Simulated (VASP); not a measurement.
A run of VASP 6.6.1 is set up as follows.

The input POSCAR:

```
PtSe2
1.0
    1.8204971909      1.0510645433      5.4845021713
   -1.8204971909      1.0510645433      5.4845021713
    0.0000000000     -2.1021290863      5.4845021714
Pt Se
1 2
Direct
   -0.0007636744     -0.0007636744     -0.0007636744
    0.4219829426      0.4219829426      0.4219829426
    0.2454473985      0.2454473985      0.2454473985
```

INCAR.step1

```
SYSTEM = PtSe2
  PREC = Accurate
  ENCUT = 550
  ISMEAR = -1
  SIGMA = 0.02
  LREAL = .FALSE.
  LASPH = .TRUE.
  NELM = 120
  NBANDS = 18
  GGA = PE
  ALGO = Normal
  EDIFF = 1E-5
  LWAVE = .TRUE.
  LCHARG = .FALSE.
  GGA_COMPAT = .FALSE.
```

Contents of INCAR.step2:

```
SYSTEM = PtSe2
  PREC = Accurate
  ENCUT = 550
  EDIFF = 1E-6
  ISMEAR = -1
  SIGMA = 0.02
  LREAL = .FALSE.
  LASPH = .TRUE.
  NELM = 120
  ALGO = Normal
  ISIF = 2
  LWAVE = .FALSE.
  LCHARG = .FALSE.
  METAGGA = R2SCAN
  LMIXTAU = .TRUE.
  NBANDS = 18
  ISTART = 1
  GGA_COMPAT = .FALSE.
```

KPOINTS

```
regular mesh
0
G
  6 6 6
  0 0 0
```

Potentials or basis: VASP PAW PBE potentials, release 64 (Pt, Se).

Run with:

```sh
$ cat potpaw_PBE.64/Pt/POTCAR potpaw_PBE.64/Se/POTCAR > POTCAR
$ cp INCAR.step1 INCAR
$ mpirun -np 1 vasp_std > vasp.out
$ cp INCAR.step2 INCAR
$ mpirun -np 1 vasp_std > vasp.out
```

(1) Predict the band gap on the k mesh.

(2) What does it give for the largest force?

## Answers

(1) zero (bands 11 and 12 overlap by 0.78 eV).

(2) 0.087 eV/Å.

Caveat: the PAW data sets were made with another functional, which shifts forces and pressure a little; spin-orbit coupling is left out, which moves the levels of the heavy elements.

Run time: the r2SCAN single point behind this (3 atoms in its input) took 5 min (wall time) on one MPI rank of Intel Xeon (Emerald Rapids). The host was shared with other jobs, which can slow a run.
